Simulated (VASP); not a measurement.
Set up this calculation in VASP 6.6.1, as the native input.

* Task: single point
* Functional: LDA
* Potentials or basis: VASP PAW LDA potentials, release 64 (Mg, O)
* Cutoff: 600 eV
* k mesh: 6 × 6 × 6
* Occupations: gaussian, width 0.01 eV
* Spin: no spin polarisation
* Dipole correction: no
* Further INCAR settings: ALGO = Normal; EDIFF = 1e-06; NBANDS = 11

The structure of MgO lies in POSCAR:

```
MgO
1.0
    0.0000000000      2.1021680256      2.1021680256
    2.1021680256      0.0000000000      2.1021680256
    2.1021680256      2.1021680256      0.0000000000
Mg O
1 1
Direct
    0.0000000000      0.0000000000      0.0000000000
    0.5000000000      0.5000000000      0.5000000000
```

These files were run (other wordings do the same):

INCAR

```
PREC     = Accurate       # precision mode
ENCUT    = 600            # plane-wave cutoff, eV
EDIFF    = 1E-6           # SCF threshold, eV
ISMEAR   = 0              # smearing method
SIGMA    = 0.01           # smearing width, eV
LREAL    = False          # projectors in reciprocal space
LASPH    = True           # aspherical terms in the spheres
NELM     = 120            # most SCF steps
ALGO     = Normal         # electronic algorithm
ISIF     = 2              # what is computed and relaxed
LWAVE    = False          # write WAVECAR
LCHARG   = False          # write CHGCAR
GGA      = CA             # functional
NBANDS   = 11             # bands
GGA_COMPAT= False
```

KPOINTS

```
regular mesh
0
Gamma
  6 6 6
```

Potentials or basis: VASP PAW LDA potentials, release 64 (Mg, O).

Command:

```sh
$ cat potpaw_LDA.64/Mg/POTCAR potpaw_LDA.64/O/POTCAR > POTCAR
$ mpirun -np 1 vasp_std > vasp.out
```

Results of the run:

| Quantity | Value |
| --- | --- |
| Pressure | -7.2 GPa |
| Band gap on the k mesh | 4.71 eV |

Caveat: the k points lie up to 0.43 Å⁻¹ apart.

Wall time 2.9 s on 1 thread of Intel Xeon 8481C (shared host), peak memory 0.13 GiB.
